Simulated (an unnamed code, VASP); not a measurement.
Two plane-wave programs on BP

```
B P
1.0
     2.88589    0.00000    0.00000
    -1.44295    2.49926    0.00000
     0.00000    0.00000    7.66537
B P
2 2
Direct
  0.33333 0.66667 0.25000
  0.66667 0.33333 0.75000
  0.33333 0.66667 0.75000
  0.66667 0.33333 0.25000
```

Change from the starting cell: species swapped into the BN type (P6_3/mmc, No. 194).

Alike in both runs: task relaxation of cell and atoms; functional PBE; k mesh 6 × 6 × 2; occupations gaussian, width 0.1 eV; no spin polarisation.

|  | VASP | unnamed code |
| --- | --- | --- |
| version | VASP 6.6.1 | unnamed code |
| potentials or method | VASP PAW PBE potentials, release 64 (B, P), cutoff 600 eV | scalar-relativistic, plane waves, PAW |
| valence electrons in the cell | 16 | 16 |

```tsv
	VASP	unnamed code	unnamed code less VASP
gap on the k mesh at the Fermi level, each at its own relaxed structure (eV)	0.89	0.88	-0.012
relaxed volume (Å³/atom)	21.31	20.54	-0.765
relaxed cell length with the largest relative difference (Å)	9.520	9.176	-0.3440
```

Noted on VASP's run: the volume moved by over 15 %.

How long it took:

- unnamed code: 16 s of wall time on 1 thread of an Intel Xeon Platinum 8259CL (Skylake/Cascade Lake), started by `dft run input.yaml --threads 1 --pin off --max-ram 2048MiB --backend cpu --events-out ev --progress --plain --runs-dir out`.

Each time is that of a single run on a shared host, so it is rough. The unnamed code's time covers its whole relaxation, of 10 steps. The unnamed code was a development build. These times show the scale of the cost.
